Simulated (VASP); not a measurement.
A run of VASP 6.6.1 is set up as follows.

Contents of INCAR:

```
ALGO     = Normal         # electronic algorithm
EDIFF    = 1E-6           # SCF threshold, eV
ENCUT    = 500            # plane-wave cutoff, eV
GGA      = PE             # functional
GGA_COMPAT= F            
ISIF     = 2              # what is computed and relaxed
ISMEAR   = -1             # smearing method
LASPH    = T              # aspherical terms in the spheres
LCHARG   = F              # write CHGCAR
LREAL    = F              # projectors in reciprocal space
LWAVE    = F              # write WAVECAR
NBANDS   = 46             # bands
NELM     = 120            # most SCF steps
PREC     = Accurate       # precision mode
SIGMA    = 0.02           # smearing width, eV
```

Contents of KPOINTS:

```
k-points
0
Gamma
  12 12 2
```

POSCAR

```
Ga2SbP
1.0
    4.0893840161      0.0000000000      0.0000000000
   -2.0446920081      3.5415104438      0.0000000000
    0.0000000000      0.0000000000     13.4831991849
P Sb Ga
2 2 4
Direct
    0.6666666667      0.3333333333     -0.0100494564
    0.3333333333      0.6666666667      0.7600535278
    0.6666666667      0.3333333333      0.5085988190
    0.3333333333      0.6666666667      0.2386377792
    0.6666666667      0.3333333333      0.8130467600
    0.6666666667      0.3333333333      0.3136810573
    0.3333333333      0.6666666667      0.5849221185
    0.3333333333      0.6666666667      0.0411093946
```

Potentials or basis: VASP PAW PBE potentials, release 64 (P, Sb, Ga_d).

Run with:

```console
$ cat potpaw_PBE.64/P/POTCAR potpaw_PBE.64/Sb/POTCAR potpaw_PBE.64/Ga_d/POTCAR > POTCAR
$ mpirun -np 1 vasp_std > vasp.out
```

Q: What does it give for the pressure?

A: 2.2 GPa.

Q: Estimate the band gap on the k mesh.

A: Zero (band 36 reaches 5.40 eV, above the bottom of band 37 at 5.37 eV).

Q: Predict the largest force.

A: 0.070 eV/Å.

Forces in eV/Å, atoms in the order of the input:
```
P    0.000  0.000 -0.002
P    0.000  0.000  0.058
Sb   0.000  0.000 -0.027
Sb   0.000  0.000 -0.070
Ga   0.000  0.000 -0.043
Ga   0.000  0.000  0.046
Ga   0.000  0.000  0.015
Ga   0.000  0.000  0.023
```

Caveat: spin-orbit coupling is left out, which moves the levels of the heavy elements.

Time and hardware: the PBE single point behind this (8 atoms in its input) took 11 min of wall time on one MPI rank of AMD EPYC 7R13. The host was shared with other jobs, which can slow a run.
